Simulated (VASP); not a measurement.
Set up this calculation in VASP 6.6.1, as the native input.

```
Task                   : single point
Functional             : PBE
Potentials or basis    : VASP PAW PBE potentials, release 64 (Ni_sv_GW, O)
Cutoff                 : 700 eV
k mesh                 : 6 × 6 × 4
Occupations            : gaussian, width 0.1 eV
Spin                   : no spin polarisation
Dipole correction      : no
Further INCAR settings : ALGO = Normal; EDIFF = 1e-06; NBANDS = 32
```

The structure of NiO lies in POSCAR:

```
NiO
1.0
    3.4253685993      0.0000000000      0.0000000000
    0.0000000000      2.6459063291      0.0000000000
   -0.0533217743      0.0000000000      5.0038205324
Ni O
2 2
Direct
    0.0000000000      0.0000000000      0.0000000000
    0.0000000000      0.0000000000      0.5000000000
    0.8295059745      0.5000000000      0.2488150590
    0.1704940255      0.5000000000      0.7511849410
```

The input as run:

INCAR

```
SYSTEM = NiO
PREC = Accurate ; ENCUT = 700
EDIFF = 1E-6 ; ISMEAR = 0
SIGMA = 0.1 ; LREAL = .FALSE.
LASPH = .TRUE. ; NELM = 120
ALGO = Normal ; ISIF = 2
LWAVE = .FALSE. ; LCHARG = .TRUE.
GGA = PE ; LELF = .TRUE.
LVHAR = .TRUE. ; NBANDS = 32
GGA_COMPAT = .FALSE.
```

KPOINTS

```
Automatic mesh
0
G
  6 6 4
  0 0 0
```

Potentials or basis: VASP PAW PBE potentials, release 64 (Ni_sv_GW, O).

The run is started by

```bash
$ cat potpaw_PBE.64/Ni_sv_GW/POTCAR potpaw_PBE.64/O/POTCAR > POTCAR
$ mpirun -np 1 vasp_std > vasp.out
```

It gave:

```
Pressure               : -0.2 GPa
Largest force          : 0.060 eV/Å
Band gap on the k mesh : zero (bands 24 and 25 overlap by 0.08 eV)
```

Caveat: the k points lie up to 0.40 Å⁻¹ apart; the run has no spin polarisation; semilocal functionals often make such compounds metallic where correlation or magnetic order opens a gap, which also shifts bond lengths.

It took 100 s on 1 thread of Intel(R) Xeon(R) 6975P-C (Granite Rapids), with other jobs on the host, peak memory 0.26 GiB.
